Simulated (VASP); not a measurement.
# Zr3W4Se (P4/mmm) in VASP: further runs, part 2 of 3

VASP 6.6.1.

## Step 3: Relaxation of cell and atoms, PBE

This run uses another cell than the first one, of 17.71 Å³/atom.

Contents of INCAR:

```
SYSTEM = Zr3W4Se
ALGO = Normal ; EDIFF = 1E-7
EDIFFG = -0.08 ; ENCUT = 600
GGA = PE ; IBRION = 2
ISIF = 3 ; ISMEAR = 0
LASPH = .TRUE. ; LCHARG = .FALSE.
LREAL = .FALSE. ; LWAVE = .FALSE.
NELM = 80 ; NSW = 36
PREC = Accurate ; SIGMA = 0.2
```

Contents of KPOINTS:

```
k-points
0
G
  5 5 2
  0 0 0
```

Contents of POSCAR:

```
Zr3W4Se
1.0
    3.2400000000      0.0000000000      0.0000000000
    0.0000000000      3.2400000000      0.0000000000
    0.0000000000      0.0000000000     13.5000000000
Zr W Se
3 4 1
Direct
    0.0000000000      0.0000000000      0.5000000000
    0.5000000000      0.5000000000      0.8650000000
    0.5000000000      0.5000000000      0.1350000000
    0.0000000000      0.0000000000      0.2700000000
    0.5000000000      0.5000000000      0.3850000000
    0.5000000000      0.5000000000      0.6150000000
    0.0000000000      0.0000000000      0.7300000000
    0.0000000000      0.0000000000      0.0000000000
```

Potentials or basis: VASP PAW PBE potentials, release 64 (Zr_sv, W_sv, Se).

Started as:

```sh
$ cat potpaw_PBE.64/Zr_sv/POTCAR potpaw_PBE.64/W_sv/POTCAR potpaw_PBE.64/Se/POTCAR > POTCAR
$ mpirun -np 1 vasp_std > vasp.out
```

OUTCAR:

```text
SYSTEM = Zr3W4Se
   EDIFF = 1E-7
   EDIFFG = -0.08
   ENCUT = 600
   GGA = PE
   IBRION = 2
   ISIF = 3
   ISMEAR = 0
   LASPH = .TRUE.
   LREAL = .FALSE.
   NELM = 80
   NSW = 36
   PREC = Accurate

 ion  position               nearest neighbor table
   1  0.000  0.000  0.500-   5 2.77   6 2.77   5 2.77   6 2.77   5 2.77   6 2.77   5 2.77   6 2.77
                             4 3.10   7 3.10
   2  0.500  0.500  0.865-   8 2.93   8 2.93   8 2.93   8 2.93   7 2.93   7 2.93   7 2.93   7 2.93
                             6 3.38   3 3.64
   3  0.500  0.500  0.135-   8 2.93   8 2.93   8 2.93   8 2.93   4 2.93   4 2.93   4 2.93   4 2.93
                             5 3.38   2 3.64
   4  0.000  0.000  0.270-   5 2.77   5 2.77   5 2.77   5 2.77   3 2.93   3 2.93   3 2.93   3 2.93
                             1 3.10
   5  0.500  0.500  0.385-   4 2.77   4 2.77   4 2.77   4 2.77   1 2.77   1 2.77   1 2.77   1 2.77
                             6 3.11   3 3.38
   6  0.500  0.500  0.615-   7 2.77   7 2.77   7 2.77   7 2.77   1 2.77   1 2.77   1 2.77   1 2.77
                             5 3.11   2 3.38
   7  0.000  0.000  0.730-   6 2.77   6 2.77   6 2.77   6 2.77   2 2.93   2 2.93   2 2.93   2 2.93
                             1 3.10
   8  0.000  0.000  0.000-   2 2.93   3 2.93   2 2.93   3 2.93   2 2.93   3 2.93   2 2.93   3 2.93

  LATTYP: Found a simple tetragonal cell.
 ALAT       =     3.2400000000
 C/A-ratio  =     4.1666666667

  Lattice vectors:

 A1 = (   3.2400000000,   0.0000000000,   0.0000000000)
 A2 = (   0.0000000000,   3.2400000000,   0.0000000000)
 A3 = (   0.0000000000,   0.0000000000,  13.5000000000)

Analysis of symmetry for initial positions (statically):
=====================================================================
 Subroutine PRICEL returns:
 Original cell was already a primitive cell.

 Routine SETGRP: Setting up the symmetry group for a
 simple tetragonal supercell.

 Subroutine GETGRP returns: Found 16 space group operations
 (whereof 16 operations were pure point group operations)
 out of a pool of 16 trial point group operations.

The static configuration has the point symmetry D_4h.

Analysis of symmetry for dynamics (positions and initial velocities):
=====================================================================
 Subroutine PRICEL returns:
 Original cell was already a primitive cell.

 Routine SETGRP: Setting up the symmetry group for a
 simple tetragonal supercell.

 Subroutine GETGRP returns: Found 16 space group operations
 (whereof 16 operations were pure point group operations)
 out of a pool of 16 trial point group operations.

The dynamic configuration has the point symmetry D_4h.

 Subroutine INISYM returns: Found 16 space group operations
 (whereof 16 operations are pure point group operations),
 and found     1 'primitive' translations

----------------------------------------------------------------------------------------

                                     Primitive cell

  volume of cell :     141.7176

  direct lattice vectors                    reciprocal lattice vectors
     3.240000000  0.000000000  0.000000000     0.308641975  0.000000000  0.000000000
     0.000000000  3.240000000  0.000000000     0.000000000  0.308641975  0.000000000
     0.000000000  0.000000000 13.500000000     0.000000000  0.000000000  0.074074074

  length of vectors
     3.240000000  3.240000000 13.500000000     0.308641975  0.308641975  0.074074074

  position of ions in fractional coordinates (direct lattice)
     0.000000000  0.000000000  0.500000000
     0.500000000  0.500000000  0.865000000
     0.500000000  0.500000000  0.135000000
     0.000000000  0.000000000  0.270000000
[... 50 lines left out ...]
  0.000000  0.000000  0.500000      1.000000
  0.200000  0.000000  0.500000      4.000000
  0.400000  0.000000  0.500000      4.000000
  0.200000  0.200000  0.500000      4.000000
  0.400000  0.200000  0.500000      8.000000
  0.400000  0.400000  0.500000      4.000000
   k-points           NKPTS =     12   k-points in BZ     NKDIM =     12   number of bands    NBANDS=     58
   number of dos      NEDOS =    301   number of ions     NIONS =      8
   total plane-waves  NPLWV =  84672
   dimension x,y,z NGX =    28 NGY =   28 NGZ =  108
   dimension x,y,z NGXF=    56 NGYF=   56 NGZF=  216
   ions per type =               3   4   1
   NGX,Y,Z   is equivalent  to a cutoff of  14.37, 14.37, 13.30 a.u.
   NGXF,Y,Z  is equivalent  to a cutoff of  28.73, 28.73, 26.60 a.u.
 SYSTEM =  Zr3W4Se
   PREC   = accura    normal or accurate (medium, high low for compatibility)
   ISTART =      0    job   : 0-new  1-cont  2-samecut
   ICHARG =      2    charge: 1-file 2-atom 10-const
   ISPIN  =      1    spin polarized calculation?
   LNONCOLLINEAR =      F non collinear calculations
   LSORBIT =      F    spin-orbit coupling
   LASPH  =      T    aspherical Exc in radial PAW
   ENCUT  =  600.0 eV  44.10 Ry    6.64 a.u.   6.47  6.47 26.96*2*pi/ulx,y,z
   NELM   =     80;   NELMIN=  2; NELMDL= -5     # of ELM steps
   EDIFF  = 0.1E-06   stopping-criterion for ELM
   LREAL  =      F    real-space projection
   EDIFFG = -.8E-01   stopping-criterion for IOM
   NSW    =     36    number of steps for IOM
   IBRION =      2    ionic relax: 0-MD 1-quasi-New 2-CG
   NFREE  =      1    steps in history (QN), initial steepest desc. (CG)
   ISIF   =      3    stress and relaxation
   ISYM   =      2    0-nonsym 1-usesym 2-fastsym
   POTIM  = 0.5000    time-step for ionic-motion
   TEBEG  =    0.0;   TEEND  =   0.0 temperature during run
   PSTRESS=    0.0 pullay stress
   NELECT =      98.0000    total number of electrons
   NUPDOWN=      -1.0000    fix difference up-down
   EMIN   =  10.00;   EMAX   =-10.00  energy-range for DOS
   EFERMI =   0.00;   METHOD = LEGACY
   ISMEAR =     0;   SIGMA  =   0.20  broadening in eV -4-tet -1-fermi 0-gaus
   EFERMI_NEDOS =   21; number of points for ismear=-14 and -15
   IALGO  =     38    algorithm
   IMIX   =      4    mixing-type and parameters
     AMIX     =   0.40;   BMIX     =  1.00
     AMIX_MAG =   1.60;   BMIX_MAG =  1.00
  volume/ion in A,a.u.               =      17.71       119.54
  Fermi-wavevector in a.u.,A,eV,Ry     =   1.447690  2.735738 28.515179  2.095807
  Thomas-Fermi vector in A             =   2.565616
   LORBIT       =      0    0 simple, 1 ext, 2 COOP (PROOUT), +10 PAW based schemes
   GGA     = PE    functional components
   LHFCALC =     F    Hartree Fock is set to
   AEXX    =    0.0000 exact exchange contribution
   IVDW    =     0    specifies the selected vdW correction
   LEPSILON=     F    determine dielectric tensor
   LRPA    =     F    only Hartree local field effects (RPA)
 conjugate gradient relaxation of ions
 non-spin polarized calculation
 Gauss-broadening in eV      SIGMA  =   0.20
  energy-cutoff  :      600.00
  volume of cell :      141.72
 maximum number of plane-waves:      4774
 NGX is ok and might be reduce to    28

--------------------------------------- Ionic step        1  -------------------------------------------

 number of electron      98.0000002 magnetization

 Free energy of the ion-electron system (eV)
  ---------------------------------------------------
  ext. energy  EPLUGINS =         0.00000000
  ---------------------------------------------------
  free energy    TOTEN  =       -81.42610315 eV

  energy without entropy =      -81.31652626  energy(sigma->0) =      -81.37131471

 E-fermi :  10.4670     XC(G=0): -12.5173

 val. band max:       10.4360062687   @ k =   0.4000   0.4000   0.5000
 cond. band min:      10.5211337340   @ k =   0.2000   0.2000   0.0000
 fundamental gap:      0.0851274653
 Fermi energy:        10.4670208525

 k-point     1 :       0.0000    0.0000    0.0000
  band No.  band energies     occupation
      1     -63.1540      2.00000
      2     -63.1538      2.00000
      3     -62.9002      2.00000
      4     -62.8943      2.00000
      5     -38.4775      2.00000
      6     -38.4716      2.00000
[... 840 lines left out ...]
  FREE ENERGIE OF THE ION-ELECTRON SYSTEM (eV)
  ---------------------------------------------------
  free  energy   TOTEN  =       -81.9574502055 eV

  energy  without entropy=      -81.8344306497  energy(sigma->0) =      -81.89594043

[... ionic steps 4 to 7 ...]

--------------------------------------- Ionic step        8  -------------------------------------------

 number of electron      97.9999999 magnetization

------------------------ aborting loop because EDIFF is reached ----------------------------------------
[... 79 lines left out ...]
--------------------------------------- Ionic step       10  -------------------------------------------

 number of electron      98.0000010 magnetization

 Free energy of the ion-electron system (eV)
  ---------------------------------------------------
  ext. energy  EPLUGINS =         0.00000000
  ---------------------------------------------------
  free energy    TOTEN  =       -82.17563654 eV

  energy without entropy =      -82.05532166  energy(sigma->0) =      -82.11547910

 E-fermi :   9.8100     XC(G=0): -12.2558

 val. band max:        9.8070337963   @ k =   0.4000   0.4000   0.5000
 cond. band min:       9.8447877281   @ k =   0.2000   0.2000   0.0000
 fundamental gap:      0.0377539318
 Fermi energy:         9.8100298504

 k-point     1 :       0.0000    0.0000    0.0000
  band No.  band energies     occupation
      1     -63.7720      2.00000
      2     -63.7720      2.00000
      3     -63.5824      2.00000
      4     -63.5819      2.00000
      5     -39.1481      2.00000
      6     -39.1451      2.00000
[... 756 lines left out ...]
  FREE ENERGIE OF THE ION-ELECTRON SYSTEM (eV)
  ---------------------------------------------------
  free  energy   TOTEN  =       -82.1756365441 eV

  energy  without entropy=      -82.0553216639  energy(sigma->0) =      -82.11547910

 reached required accuracy - stopping structural energy minimisation
```

Run time: 11 min. Hardware: 1 thread of Intel Xeon 6975P-C (Granite Rapids), shared host; peak memory 0.35 GiB.

Results:

| Property | Result |
| --- | --- |
| Free energy | -82.1756 eV |
| Relaxed volume | 18.60 Å³/atom |
| Relaxed cell | a = 3.251 Å, b = 3.251 Å, c = 14.073 Å, α = 90.00°, β = 90.00°, γ = 90.00° |
| Space group after relaxing (to 0.1 Å) | P4/mmm (No. 123) |
| Energy gained by relaxing | 93.7 meV/atom |
| Ionic steps | 10 |
| Pressure after relaxing | -0.1 GPa |
| Largest force after relaxing | 0.079 eV/Å |
| Band gap on the k mesh | zero (bands 49 and 50 overlap by 0.64 eV) |

Forces in eV/Å, atoms in the order of the input:
```
Zr   0.000  0.000  0.000
Zr   0.000  0.000  0.079
Zr   0.000  0.000 -0.079
W    0.000  0.000  0.042
W    0.000  0.000 -0.048
W    0.000  0.000  0.048
W    0.000  0.000 -0.042
Se   0.000  0.000  0.000
```

The path:
| step | energy change (eV) | largest force (eV/Å) | pressure (GPa) | volume (Å³) |
| --- | --- | --- | --- | --- |
| 1 | 0.0000 | 3.0762 | 7.83 | 141.72 |
| 2 | -0.2730 | 0.6245 | -11.36 | 160.19 |
| 3 | -0.5313 | 1.4162 | -4.69 | 152.15 |
| 4 | -0.6615 | 1.0406 | 3.34 | 147.12 |
| 5 | -0.7189 | 0.4887 | 0.21 | 148.84 |
| 6 | -0.7397 | 0.2363 | -0.05 | 148.96 |
| 7 | -0.7418 | 0.1362 | -0.14 | 149.01 |
| 8 | -0.7458 | 0.0868 | 0.13 | 148.71 |
| 9 | -0.7481 | 0.1106 | 0.56 | 148.25 |
| 10 | -0.7495 | 0.0795 | -0.15 | 148.77 |

Final structure:
```yaml
crystal:
  lattice:
    - [3.25141, 0.00000, 0.00000]
    - [0.00000, 3.25141, 0.00000]
    - [0.00000, 0.00000, 14.07251]
  atoms:
    - { symbol: Zr, position: [0.00000, 0.00000, 0.50000] }
    - { symbol: Zr, position: [0.50000, 0.50000, 0.86407] }
    - { symbol: Zr, position: [0.50000, 0.50000, 0.13593] }
    - { symbol: W, position: [0.00000, 0.00000, 0.26917] }
    - { symbol: W, position: [0.50000, 0.50000, 0.37128] }
    - { symbol: W, position: [0.50000, 0.50000, 0.62872] }
    - { symbol: W, position: [0.00000, 0.00000, 0.73083] }
    - { symbol: Se, position: [0.00000, 0.00000, 0.00000] }
```

Levels at points of the mesh, in eV from the Fermi level:
```csv
k point,band 47,band 48,band 49,band 50,band 51,band 52
"(0.00, 0.00, 0.00)",-0.23,-0.23,-0.20,-0.07,0.44,0.44
"(0.00, 0.00, 0.50)",-0.23,-0.23,-0.20,-0.07,0.59,0.59
```

Caveat: the k points lie up to 0.39 Å⁻¹ apart in the final cell, too coarse for converged energies and pressures of a metal; spin-orbit coupling is left out, which moves the levels of the heavy elements; the relaxation stopped at a loose force limit of 0.08 eV/Å, so its end isn't a converged minimum.

(Continued in part 3 of 3.)

The gap in the log of VASP goes by the Fermi energy; the results here count the filled bands.